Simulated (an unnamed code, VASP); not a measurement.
## One calculation of Al2InSb3, two programs

Contents of INCAR:

```
PREC = Accurate
ENCUT = 520
EDIFF = 1E-6
ISMEAR = 0
SIGMA = 0.1
LREAL = F
LASPH = T
NELM = 100
ALGO = Normal
ISIF = 2
LWAVE = F
LCHARG = F
GGA = PE
NBANDS = 26
```

The input KPOINTS:

```
Automatic mesh
0
Gamma
  6 6 2
```

File POSCAR:

```
Al2InSb3
1.0
    4.4933264000      0.0000000000      0.0000000000
   -2.2466632000      3.8913348000      0.0000000000
    0.0000000000      0.0000000000     11.0271845000
Al In Sb
2 1 3
Direct
    0.3333333000      0.6666667000      0.4110930000
    0.6666667000      0.3333333000      0.0882310000
    0.0000000000      0.0000000000      0.7516650000
    0.0000000000      0.0000000000      0.0111340000
    0.3333333000      0.6666667000      0.6545420000
    0.6666667000      0.3333333000      0.3333350000
```

Input for the unnamed code:

```yaml
crystal:
  lattice:
    - [4.4933264, 0.0, 0.0]
    - [-2.2466632, 3.8913348, 0.0]
    - [0.0, 0.0, 11.0271845]
  atoms:
    - { symbol: Al, position: [0.3333333, 0.6666667, 0.411093] }
    - { symbol: Al, position: [0.6666667, 0.3333333, 0.088231] }
    - { symbol: In, position: [0.0, 0.0, 0.751665] }
    - { symbol: Sb, position: [0.0, 0.0, 0.011134] }
    - { symbol: Sb, position: [0.3333333, 0.6666667, 0.654542] }
    - { symbol: Sb, position: [0.6666667, 0.3333333, 0.333335] }
basis:
  ecutwfc: 420
kpoints:
  mp_grid: { grid: [6, 6, 2] }
hamiltonian:
  xc: pbe
scf:
  occupations: { method: gaussian, width: 0.1 }
  lower_state_search: "off"
output:
  forces: true
  stress: true
  eigenvalues: true
```

Alike in both runs: task single point; functional PBE; k mesh 6 × 6 × 2; occupations gaussian, width 0.1 eV; no spin polarisation.

|  | VASP | unnamed code |
| --- | --- | --- |
| version | VASP 6.6.1 | unnamed code |
| potentials or method | VASP PAW PBE potentials, release 64 (Al, In_d, Sb) | scalar-relativistic, plane waves, PAW |
| plane-wave cutoff (eV) | 520 | 420 |
| valence electrons in the cell | 34 | 64 |

```csv
,VASP,unnamed code,unnamed code less VASP
gap on the k mesh at the Fermi level (eV),0.45,0.44,-0.003
least direct gap on the mesh (eV),0.45,0.44,-0.003
pressure (GPa),0.1,0.0,-0.09
"traceless stress, the component that is largest in VASP (GPa)",-0.10,-0.10,-0.005
rms of the force components (eV/Å),0.004,0.002,-0.0017
```

Atom by atom the forces differ by 0.006 eV/Å (rms over components). VASP's potentials hold 34 valence electrons a cell and the unnamed code's 64, so a difference there can come from the potentials and not from the codes.

Neither program's run includes spin-orbit coupling.

Run times:

|  | unnamed code | VASP |
| --- | --- | --- |
| wall time | 2.5 s | not given |
| run on | 4 threads | 1 core |
| processor | Arm Neoverse V2 | AMD EPYC 9R45 (Zen 5) |
| launch command | `dft run input.yaml --threads 4 --pin off --max-ram 8192MiB --backend cpu --events-out ev --progress --plain --runs-dir out` | `mpirun -np 1 vasp_std > vasp.out` |

Each time is that of a single run on a host shared with other jobs, which can slow it. A run may also have computed things that aren't shown. The unnamed code was a development build. These times show the scale of the cost.
